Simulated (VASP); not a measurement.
# NbAs (I4_1md) in VASP: notebook, part 2 of 2

VASP 6.6.1. The steps go on from the part before.

### Step 4. Single point, r2SCAN

This run uses another cell than the first one, of 17.59 Å³/atom.

POSCAR reads:

```
NbAs
1.0
   -1.7287791059      1.7287791059      5.8851427532
    1.7287791059     -1.7287791059      5.8851427532
    1.7287791059      1.7287791059     -5.8851427532
Nb As
2 2
Direct
    0.4991388143     -0.0008611857      0.5000000000
    0.7491388143      0.7491388143      0.0000000000
    0.9168611857      0.4168611857      0.5000000000
    0.1668611857      0.1668611857      0.0000000000
```

INCAR.step1 reads:

```
SYSTEM = NbAs
ALGO = Normal
EDIFF = 1E-4
ENCUT = 520
GGA = PE
ISMEAR = -1
LASPH = .TRUE.
LCHARG = .FALSE.
LREAL = .FALSE.
LWAVE = .TRUE.
NBANDS = 26
NELM = 100
PREC = Accurate
SIGMA = 0.05
```

INCAR.step2 reads:

```
SYSTEM = NbAs
ALGO = Normal
EDIFF = 1E-7
ENCUT = 520
ISIF = 2
ISMEAR = -1
ISTART = 1
LASPH = .TRUE.
LCHARG = .TRUE.
LELF = .TRUE.
LMIXTAU = .TRUE.
LREAL = .FALSE.
LVHAR = .TRUE.
LWAVE = .FALSE.
METAGGA = R2SCAN
NBANDS = 26
NELM = 100
PREC = Accurate
SIGMA = 0.05
```

KPOINTS reads:

```
k-points
0
G
  11 11 11
  0 0 0
```

Potentials or basis: VASP PAW PBE potentials, release 64 (Nb_sv, As).

Started as:

```bash
$ cat potpaw_PBE.64/Nb_sv/POTCAR potpaw_PBE.64/As/POTCAR > POTCAR
$ cp INCAR.step1 INCAR
$ mpirun -np 1 vasp_std > vasp.out
$ cp INCAR.step2 INCAR
$ mpirun -np 1 vasp_std > vasp.out
```

OUTCAR:

```text
SYSTEM = NbAs
   EDIFF = 1E-7
   ENCUT = 520
   ISIF = 2
   ISMEAR = -1
   ISTART = 1
   LASPH = .TRUE.
   LREAL = .FALSE.
   METAGGA = R2SCAN
   NELM = 100
   PREC = Accurate

 ion  position               nearest neighbor table
   1  0.499  0.999  0.500-   4 2.62   4 2.62   3 2.63   3 2.63   3 2.63   3 2.63
   2  0.749  0.749  0.000-   3 2.62   3 2.62   4 2.63   4 2.63   4 2.63   4 2.63
   3  0.917  0.417  0.500-   2 2.62   2 2.62   1 2.63   1 2.63   1 2.63   1 2.63
   4  0.167  0.167  0.000-   1 2.62   1 2.62   2 2.63   2 2.63   2 2.63   2 2.63

  LATTYP: Found a body centered tetragonal cell.
 ALAT       =     3.4575582118
 C/A-ratio  =     3.4042190429

  Lattice vectors:

 A1 = (  -1.7287791059,   1.7287791059,   5.8851427532)
 A2 = (   1.7287791059,  -1.7287791059,   5.8851427532)
 A3 = (   1.7287791059,   1.7287791059,  -5.8851427532)

Analysis of symmetry for initial positions (statically):
=====================================================================
 Subroutine PRICEL returns:
 Original cell was already a primitive cell.

 Routine SETGRP: Setting up the symmetry group for a
 body centered tetragonal supercell.

 Subroutine GETGRP returns: Found  8 space group operations
 (whereof  4 operations were pure point group operations)
 out of a pool of 16 trial point group operations.

The static configuration has the point symmetry C_2v.
 The point group associated with its full space group is C_4v.

Analysis of symmetry for dynamics (positions and initial velocities):
=====================================================================
 Subroutine PRICEL returns:
 Original cell was already a primitive cell.

 Routine SETGRP: Setting up the symmetry group for a
 body centered tetragonal supercell.

 Subroutine GETGRP returns: Found  8 space group operations
 (whereof  4 operations were pure point group operations)
 out of a pool of 16 trial point group operations.

The dynamic configuration has the point symmetry C_2v.
 The point group associated with its full space group is C_4v.
[... 121 lines left out ...]
   IMIX   =      4    mixing-type and parameters
     AMIX     =   0.40;   BMIX     =  1.00
     AMIX_MAG =   1.60;   BMIX_MAG =  1.00
  volume/ion in A,a.u.               =      17.59       118.70
  Fermi-wavevector in a.u.,A,eV,Ry     =   1.309414  2.474434 23.328075  1.714565
  Thomas-Fermi vector in A             =   2.440014
   LORBIT       =      0    0 simple, 1 ext, 2 COOP (PROOUT), +10 PAW based schemes
   METAGGA = R2SCAN    functional components
   LHFCALC =     F    Hartree Fock is set to
   AEXX    =    0.0000 exact exchange contribution
   IVDW    =     0    specifies the selected vdW correction
   LEPSILON=     F    determine dielectric tensor
   LRPA    =     F    only Hartree local field effects (RPA)
 non-spin polarized calculation
  energy-cutoff  :      520.00
  volume of cell :       70.36
 maximum number of plane-waves:      1922
   NGX = 23   NGY = 23   NGZ = 23

 number of electron      36.0000000 magnetization

 Free energy of the ion-electron system (eV)
  ---------------------------------------------------
  ext. energy  EPLUGINS =         0.00000000
  ---------------------------------------------------
  free energy    TOTEN  =       -82.27061955 eV

  energy without entropy =      -82.26505451  energy(sigma->0) =      -82.26783703

 E-fermi :   9.4919     XC(G=0): -12.5887

 val. band max:        9.4844354165   @ k =  -0.0909  -0.4545   0.0909
 cond. band min:       9.4977462459   @ k =  -0.0909  -0.4545   0.0909
 fundamental gap:      0.0133108294
 Fermi energy:         9.4919452674

 k-point     1 :       0.0000    0.0000    0.0000
  band No.  band energies     occupation
      1     -47.5646      2.00000
      2     -47.5354      2.00000
      3     -23.0681      2.00000
      4     -22.9514      2.00000
      5     -22.9514      2.00000
      6     -22.8016      2.00000
[... 685 lines left out ...]
     25      13.4168      0.00000
     26      14.8317      0.00000

 [... further k-points ...]

------------------------ aborting loop because EDIFF is reached ----------------------------------------

  FORCE on cell =-STRESS in cart. coord.  units (eV):
  Direction    XX          YY          ZZ          XY          YZ          ZX
  --------------------------------------------------------------------------------------
  -------------------------------------------------------------------------------------
  Total       -0.0277152     -0.0277152     -0.0579404      0.0000000      0.0000000      0.0000000
  in kB       -0.6311492     -0.6311492     -1.3194585      0.0000000      0.0000000      0.0000000
  external PRESSURE =      -0.8605856 kB  Pullay stress =       0.0000000 kB

 VOLUME and BASIS-vectors are now :
 -----------------------------------------------------------------------------
  energy-cutoff  :      520.00
  volume of cell :       70.36
      direct lattice vectors                 reciprocal lattice vectors
    -1.728779106  1.728779106  5.885142753     0.000000000  0.289221450  0.084959706
     1.728779106 -1.728779106  5.885142753     0.289221450  0.000000000  0.084959706
     1.728779106  1.728779106 -5.885142753     0.289221450  0.289221450  0.000000000

 POSITION                                       TOTAL-FORCE (eV/Angst)
 -----------------------------------------------------------------------------------
      1.72878      0.00000      5.87501         0.000000      0.000000     -0.004581
      0.00000      0.00000      8.81758        -0.000000     -0.000000     -0.004581
     -0.00000      1.72878      4.90658        -0.000000      0.000000      0.004581
      0.00000      0.00000      1.96400         0.000000     -0.000000      0.004581
 -----------------------------------------------------------------------------------
    total drift:                               -0.000000     -0.000000      0.000177

  FREE ENERGIE OF THE ION-ELECTRON SYSTEM (eV)
  ---------------------------------------------------
  free  energy   TOTEN  =       -82.2706195477 eV

  energy  without entropy=      -82.2650545051  energy(sigma->0) =      -82.26783703
```

OUTCAR.step1:

```text
SYSTEM = NbAs
   EDIFF = 1E-4
   ENCUT = 520
   GGA = PE
   ISMEAR = -1
   LASPH = .TRUE.
   LREAL = .FALSE.
   NELM = 100
[... 924 lines left out ...]
      0.00000      0.00000      8.81758         0.000000      0.000000     -0.025441
     -0.00000      1.72878      4.90658        -0.000000     -0.000000      0.025441
      0.00000      0.00000      1.96400         0.000000      0.000000      0.025441
 -----------------------------------------------------------------------------------
    total drift:                               -0.000000     -0.000000      0.000479

  FREE ENERGIE OF THE ION-ELECTRON SYSTEM (eV)
  ---------------------------------------------------
  free  energy   TOTEN  =       -32.5278888955 eV

  energy  without entropy=      -32.5217523295  energy(sigma->0) =      -32.52482061
```

OSZICAR.step1:

```text
N       E                     dE             d eps       ncg     rms          rms(c)
DAV:   1     0.351829790388E+03    0.35183E+03   -0.18869E+04  6560   0.136E+03
DAV:   2    -0.484752893720E+01   -0.35668E+03   -0.34686E+03  7888   0.495E+02
DAV:   3    -0.324538225162E+02   -0.27606E+02   -0.27126E+02 11736   0.104E+02
DAV:   4    -0.344264681817E+02   -0.19726E+01   -0.19611E+01 10080   0.226E+01
DAV:   5    -0.344798618638E+02   -0.53394E-01   -0.53341E-01 11102   0.395E+00    0.109E+01
DAV:   6    -0.325340610425E+02    0.19458E+01   -0.66462E+00 10102   0.180E+01    0.303E+00
DAV:   7    -0.325339044624E+02    0.15658E-03   -0.43574E-01  9510   0.373E+00    0.190E+00
DAV:   8    -0.325273350012E+02    0.65695E-02   -0.61820E-02 10274   0.154E+00    0.380E-01
DAV:   9    -0.325276775410E+02   -0.34254E-03   -0.50978E-03 10528   0.493E-01    0.228E-01
DAV:  10    -0.325279035197E+02   -0.22598E-03   -0.11346E-03  8290   0.293E-01    0.290E-02
DAV:  11    -0.325278888955E+02    0.14624E-04   -0.43857E-05  4558   0.605E-02
   1 F= -.32527889E+02 E0= -.32524821E+02  d E =-.613657E-02
```

Run time: 36 min. Hardware: 1 thread of AMD EPYC 7R13, shared host; peak memory 0.49 GiB.

Results:

| Item | Value |
| --- | --- |
| Free energy | -82.2706 eV |
| Pressure | -0.1 GPa |
| Largest force | 0.005 eV/Å |
| Band gap on the k mesh | zero (bands 18 and 19 overlap by 0.01 eV) |

Forces in eV/Å, atoms in the order of the input:
```
Nb   0.000  0.000 -0.005
Nb   0.000  0.000 -0.005
As   0.000  0.000  0.005
As   0.000  0.000  0.005
```

Caveat: the PAW data sets were made with another functional, which shifts forces and pressure a little.

### Step 5. Single point, PBEsol+U

INCAR reads:

```
SYSTEM = NbAs
PREC = Accurate
ENCUT = 520
EDIFF = 1E-7
ISMEAR = -1
SIGMA = 0.05
LREAL = .False.
LASPH = .True.
NELM = 150
ALGO = Normal
ISIF = 2
LWAVE = .False.
LCHARG = .False.
LMAXMIX = 4
LDAU = .True.
LDAUTYPE = 2
LDAUL = 2 -1
LDAUU = 4 0
LDAUJ = 0 0
LDAUPRINT = 1
GGA = PS
NBANDS = 26
```

KPOINTS reads:

```
regular mesh
0
Gamma
  11 11 11
  0 0 0
```

POSCAR reads:

```
NbAs
1.0
   -1.7258500000      1.7258500000      5.8400000000
    1.7258500000     -1.7258500000      5.8400000000
    1.7258500000      1.7258500000     -5.8400000000
Nb As
2 2
Direct
    0.5000000000      0.0000000000      0.5000000000
    0.7500000000      0.7500000000      0.0000000000
    0.9160000000      0.4160000000      0.5000000000
    0.1660000000      0.1660000000      0.0000000000
```

Started as:

```bash
$ cat potpaw_PBE.64/Nb_sv/POTCAR potpaw_PBE.64/As/POTCAR > POTCAR
$ mpirun -np 1 vasp_std > vasp.out
```

Run time: 7.8 min. Hardware: 1 thread of Intel Xeon Platinum 8488C (Sapphire Rapids), shared host; peak memory 0.45 GiB.

It converged, with:

| Property | Result |
| --- | --- |
| Free energy | -27.9361 eV |
| Pressure | 3.0 GPa |
| Largest force | 0.301 eV/Å |
| Band gap on the k mesh | zero (bands 18 and 19 overlap by 0.03 eV) |

Forces in eV/Å, atoms in the order of the input:
```
Nb   0.000  0.000 -0.301
Nb   0.000  0.000 -0.301
As   0.000  0.000  0.301
As   0.000  0.000  0.301
```

Stress tensor (GPa, compression positive):
```
2.74 0.00 0.00
0.00 2.74 0.00
0.00 0.00 3.38
```

Levels at points of the mesh, in eV from the Fermi level:
```
           k point  band 16  band 17  band 18  band 19  band 20  band 21
(0.00, 0.00, 0.00)    -1.74    -1.53    -1.53     0.80     1.40     2.35
```

Eigenvalues of the final occupation matrices:
```csv
site,spin,trace,eigenvalues
site 1 d,1,1.09,0.20 0.22 0.22 0.22 0.23
site 1 d,2,1.09,0.20 0.22 0.22 0.22 0.23
site 2 d,1,1.09,0.20 0.22 0.22 0.22 0.23
site 2 d,2,1.09,0.20 0.22 0.22 0.22 0.23
```

Caveat: the PAW data sets were made with another functional, which shifts forces and pressure a little; U without spin polarisation on a metal has little footing; the U is typed as a test and isn't derived for this compound.

### Step 6. Summary

| task | level | U | cell | cutoff (eV) | gap on the mesh (eV) | pressure (GPa) | largest force (eV/Å) |
| --- | --- | --- | --- | --- | --- | --- | --- |
| relaxation of cell and atoms | revPBE | - | relaxed from a = 6.330 Å, angles 148.4, 148.4, 45.4°, 4 atoms, atomic positions A | 600 | 0.04 | 0.0 | - |
| single point | RPBE | - | a = 6.408 Å, angles 148.4, 148.4, 45.3°, 4 atoms, atomic positions B | 520 | 0.02 | -0.1 | 0.01 |
| single point | r2SCAN | - | a = 6.373 Å, angles 148.5, 148.5, 45.1°, 4 atoms, atomic positions C | 520 | none | -0.1 | - |
| single point | PBEsol+U | Nb d U = 4.0 eV | a = 6.330 Å, angles 148.4, 148.4, 45.4°, 4 atoms, atomic positions A | 520 | none | 3.0 | 0.30 |

Alike in all rows: potentials or basis VASP PAW PBE potentials, release 64 (Nb_sv, As); no spin polarisation; k mesh 11 × 11 × 11; smearing fermi-dirac 0.05 eV.

Caveats: the PAW data sets were made with another functional, which shifts forces and pressure a little; U without spin polarisation on a metal has little footing (at least some runs); the U is typed as a test and isn't derived for this compound (at least some runs).

Total energies depend on the potentials used, so only differences within one code and one set of settings carry meaning.
